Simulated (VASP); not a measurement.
# TiAl2 (P4/mmm) in VASP: single point with PBE

Aim: the single point of TiAl2 with PBE.

Everything below comes from runs of VASP 6.6.1. Logs are shortened: lines on timing, memory, paths and dates and some standing lists are left out, and cuts for length are marked.

## Step 1: The cell of the first run

It takes space group P4/mmm (No. 123, tetragonal). The conventional cell has a = 4.116 Å, b = 4.116 Å, c = 6.265 Å, α = 90.00°, β = 90.00°, γ = 90.00°. Within 2.7 Å of Ti (site symmetry mmm) lie 6 Al at 2.06 to 2.43 Å. Within 2.7 Å of Al (site symmetry 4/mmm) lie 4 Ti at 2.06 Å. Al (site symmetry 4mm) has 4 Ti at 2.43 Å and 5 Al at 2.58 to 3.18 Å within 3.2 Å. Al (site symmetry 4/mmm) has 10 Al at 3.13 to 3.45 Å and 8 Ti at 3.75 Å within 4.1 Å.

## Step 2: Single point, PBE

INCAR

```
SYSTEM = TiAl2
ALGO     = Normal         ! electronic algorithm
EDIFF    = 1E-7           ! SCF threshold, eV
ENCUT    = 520            ! plane-wave cutoff, eV
GGA      = PE             ! functional
ISIF     = 2              ! what is computed and relaxed
ISMEAR   = 0              ! smearing method
LASPH    = .True.         ! aspherical terms in the spheres
LCHARG   = .False.        ! write CHGCAR
LREAL    = .False.        ! projectors in reciprocal space
LWAVE    = .False.        ! write WAVECAR
NBANDS   = 27             ! bands
NELM     = 100            ! most SCF steps
PREC     = Accurate       ! precision mode
SIGMA    = 0.1            ! smearing width, eV
```

KPOINTS

```
k-points
0
Gamma
  4 4 4
  0 0 0
```

POSCAR

```
TiAl2
1.0
    4.1155774900      0.0000000000      0.0000000000
    0.0000000000      4.1155774900      0.0000000000
    0.0000000000      0.0000000000      6.2653451300
Ti Al
2 4
Direct
    0.5000000000      0.0000000000      0.0000000000
    0.0000000000      0.5000000000      0.0000000000
    0.0000000000      0.0000000000      0.0000000000
    0.5000000000      0.5000000000      0.2056378000
    0.5000000000      0.5000000000      0.7943622000
    0.0000000000      0.0000000000      0.5000000000
```

Potentials or basis: VASP PAW PBE potentials, release 64 (Ti_sv, Al).

Command:

```console
$ cat potpaw_PBE.64/Ti_sv/POTCAR potpaw_PBE.64/Al/POTCAR > POTCAR
$ mpirun -np 1 vasp_std > vasp.out
```

OUTCAR:

```text
SYSTEM = TiAl2
   EDIFF = 1E-7
   ENCUT = 520
   GGA = PE
   ISIF = 2
   ISMEAR = 0
   LASPH = .True.
   LREAL = .False.
   NELM = 100
   PREC = Accurate

 ion  position               nearest neighbor table
   1  0.500  0.000  0.000-   3 2.06   3 2.06   5 2.43   4 2.43   5 2.43   4 2.43   2 2.91   2 2.91
                             2 2.91   2 2.91
   2  0.000  0.500  0.000-   3 2.06   3 2.06   5 2.43   4 2.43   4 2.43   5 2.43   1 2.91   1 2.91
                             1 2.91   1 2.91
   3  0.000  0.000  0.000-   1 2.06   2 2.06   2 2.06   1 2.06   6 3.13   6 3.13   4 3.18   4 3.18
                             5 3.18   5 3.18   4 3.18   5 3.18   4 3.18   5 3.18
   4  0.500  0.500  0.206-   1 2.43   2 2.43   1 2.43   2 2.43   5 2.58   3 3.18   3 3.18   3 3.18
                             3 3.18
   5  0.500  0.500  0.794-   1 2.43   2 2.43   1 2.43   2 2.43   4 2.58   3 3.18   3 3.18   3 3.18
                             3 3.18
   6  0.000  0.000  0.500-   3 3.13   3 3.13

  LATTYP: Found a simple tetragonal cell.
 ALAT       =     4.1155774900
 C/A-ratio  =     1.5223489644

  Lattice vectors:

 A1 = (   4.1155774900,   0.0000000000,   0.0000000000)
 A2 = (   0.0000000000,   4.1155774900,   0.0000000000)
 A3 = (   0.0000000000,   0.0000000000,   6.2653451300)

Analysis of symmetry for initial positions (statically):
=====================================================================
 Subroutine PRICEL returns:
 Original cell was already a primitive cell.

 Routine SETGRP: Setting up the symmetry group for a
 simple tetragonal supercell.

 Subroutine GETGRP returns: Found 16 space group operations
 (whereof 16 operations were pure point group operations)
 out of a pool of 16 trial point group operations.

The static configuration has the point symmetry D_4h.

Analysis of symmetry for dynamics (positions and initial velocities):
=====================================================================
 Subroutine PRICEL returns:
 Original cell was already a primitive cell.

 Routine SETGRP: Setting up the symmetry group for a
 simple tetragonal supercell.

 Subroutine GETGRP returns: Found 16 space group operations
 (whereof 16 operations were pure point group operations)
 out of a pool of 16 trial point group operations.

The dynamic configuration has the point symmetry D_4h.

 Subroutine INISYM returns: Found 16 space group operations
 (whereof 16 operations are pure point group operations),
 and found     1 'primitive' translations

[... 98 lines left out ...]
   NSW    =      0    number of steps for IOM
   IBRION =     -1    ionic relax: 0-MD 1-quasi-New 2-CG
   NFREE  =      0    steps in history (QN), initial steepest desc. (CG)
   ISIF   =      2    stress and relaxation
   ISYM   =      2    0-nonsym 1-usesym 2-fastsym
   POTIM  = 0.5000    time-step for ionic-motion
   TEBEG  =    0.0;   TEEND  =   0.0 temperature during run
   PSTRESS=    0.0 pullay stress
   NELECT =      36.0000    total number of electrons
   NUPDOWN=      -1.0000    fix difference up-down
   EMIN   =  10.00;   EMAX   =-10.00  energy-range for DOS
   EFERMI =   0.00;   METHOD = LEGACY
   ISMEAR =     0;   SIGMA  =   0.10  broadening in eV -4-tet -1-fermi 0-gaus
   EFERMI_NEDOS =   21; number of points for ismear=-14 and -15
   IALGO  =     38    algorithm
   IMIX   =      4    mixing-type and parameters
     AMIX     =   0.40;   BMIX     =  1.00
     AMIX_MAG =   1.60;   BMIX_MAG =  1.00
  volume/ion in A,a.u.               =      17.69       119.36
  Fermi-wavevector in a.u.,A,eV,Ry     =   1.141756  2.157607 17.736661  1.303608
  Thomas-Fermi vector in A             =   2.278456
   LORBIT       =      0    0 simple, 1 ext, 2 COOP (PROOUT), +10 PAW based schemes
   GGA     = PE    functional components
   LHFCALC =     F    Hartree Fock is set to
   AEXX    =    0.0000 exact exchange contribution
   IVDW    =     0    specifies the selected vdW correction
   LEPSILON=     F    determine dielectric tensor
   LRPA    =     F    only Hartree local field effects (RPA)
 non-spin polarized calculation
 Gauss-broadening in eV      SIGMA  =   0.10
  energy-cutoff  :      520.00
  volume of cell :      106.12
 maximum number of plane-waves:      2880
 NGX is ok and might be reduce to    32
   NGX = 15   NGY = 15   NGZ = 23

 number of electron      36.0000003 magnetization

 Free energy of the ion-electron system (eV)
  ---------------------------------------------------
  ext. energy  EPLUGINS =         0.00000000
  ---------------------------------------------------
  free energy    TOTEN  =       -20.31511540 eV

  energy without entropy =      -20.28973693  energy(sigma->0) =      -20.30242616

 E-fermi :   6.8594     XC(G=0): -10.0982

 val. band max:        6.8583810087   @ k =   0.0000   0.0000   0.2500
 cond. band min:       6.8901101010   @ k =   0.2500   0.2500   0.2500
 fundamental gap:      0.0317290923
 Fermi energy:         6.8593991329

 k-point     1 :       0.0000    0.0000    0.0000
  band No.  band energies     occupation
      1     -48.8736      2.00000
      2     -48.7761      2.00000
      3     -25.5087      2.00000
      4     -25.5087      2.00000
      5     -25.3683      2.00000
      6     -25.2627      2.00000
[... 529 lines left out ...]
     26      10.4497      0.00000
     27      11.3534      0.00000

------------------------ aborting loop because EDIFF is reached ----------------------------------------

  FORCE on cell =-STRESS in cart. coord.  units (eV):
  Direction    XX          YY          ZZ          XY          YZ          ZX
  --------------------------------------------------------------------------------------
  -------------------------------------------------------------------------------------
  Total       35.7086314     35.7086314      1.7682167      0.0000000      0.0000000     -0.0000000
  in kB      539.1097944    539.1097944     26.6955889      0.0000000      0.0000000     -0.0000000
  external PRESSURE =     368.3050592 kB  Pullay stress =       0.0000000 kB

 VOLUME and BASIS-vectors are now :
 -----------------------------------------------------------------------------
  energy-cutoff  :      520.00
  volume of cell :      106.12
      direct lattice vectors                 reciprocal lattice vectors
     4.115577490  0.000000000  0.000000000     0.242979267  0.000000000  0.000000000
     0.000000000  4.115577490  0.000000000     0.000000000  0.242979267  0.000000000
     0.000000000  0.000000000  6.265345130     0.000000000  0.000000000  0.159608127

 POSITION                                       TOTAL-FORCE (eV/Angst)
 -----------------------------------------------------------------------------------
      2.05779      0.00000      0.00000        -0.000000     -0.000000      0.000000
      0.00000      2.05779      0.00000        -0.000000     -0.000000      0.000000
      0.00000      0.00000      0.00000        -0.000000     -0.000000      0.000000
      2.05779      2.05779      1.28839        -0.000000     -0.000000      4.335606
      2.05779      2.05779      4.97695         0.000000      0.000000     -4.335606
      0.00000      0.00000      3.13267        -0.000000     -0.000000      0.000000
 -----------------------------------------------------------------------------------
    total drift:                                0.000000      0.000000     -0.000000

  FREE ENERGIE OF THE ION-ELECTRON SYSTEM (eV)
  ---------------------------------------------------
  free  energy   TOTEN  =       -20.3151153961 eV

  energy  without entropy=      -20.2897369315  energy(sigma->0) =      -20.30242616
```

It took 73 s on 1 thread of AMD EPYC 7R13 (Zen 3), shared host; peak memory 0.19 GiB.

What came out:

| Property | Result |
| --- | --- |
| Free energy | -20.3151 eV |
| Pressure | 36.8 GPa |
| Largest force | 4.336 eV/Å |
| Band gap on the k mesh | zero (band 18 reaches 7.46 eV, above the bottom of band 19 at 6.49 eV) |

Forces on the atoms (eV/Å):
```
Ti   0.000  0.000  0.000
Ti   0.000  0.000  0.000
Al   0.000  0.000  0.000
Al   0.000  0.000  4.336
Al   0.000  0.000 -4.336
Al   0.000  0.000  0.000
```

Stress tensor (GPa, compression positive):
```
53.91  0.00  0.00
 0.00 53.91  0.00
 0.00  0.00  2.67
```

Levels at points of the mesh, in eV from the Fermi level:
```tsv
k point	band 14	band 15	band 16	band 17	band 18	band 19	band 20	band 21	band 22	band 23
(0.00, 0.00, 0.00)	-1.44	-1.44	-0.25	-0.25	0.60	1.06	1.87	1.87	1.90	2.20
(0.50, 0.00, 0.00)	-2.84	-1.19	-0.88	-0.68	-0.43	-0.31	0.23	1.55	1.86	2.21
(0.50, 0.50, 0.00)	-3.25	-1.30	-1.30	-0.93	-0.57	0.19	0.19	0.21	0.21	2.16
(0.00, 0.00, 0.50)	-1.66	-1.66	-0.36	0.24	0.24	1.00	1.32	1.85	1.85	2.32
(0.50, 0.00, 0.50)	-1.09	-1.01	-0.82	-0.42	-0.37	-0.36	-0.13	0.06	0.53	3.52
(0.50, 0.50, 0.50)	-3.57	-1.90	-1.90	-0.57	-0.35	-0.35	0.55	0.63	0.63	2.16
```

Caveat: the k points lie up to 0.38 Å⁻¹ apart; forces of over 1 eV/Å act on the atoms, so gaps and moduli don't describe the material at rest.
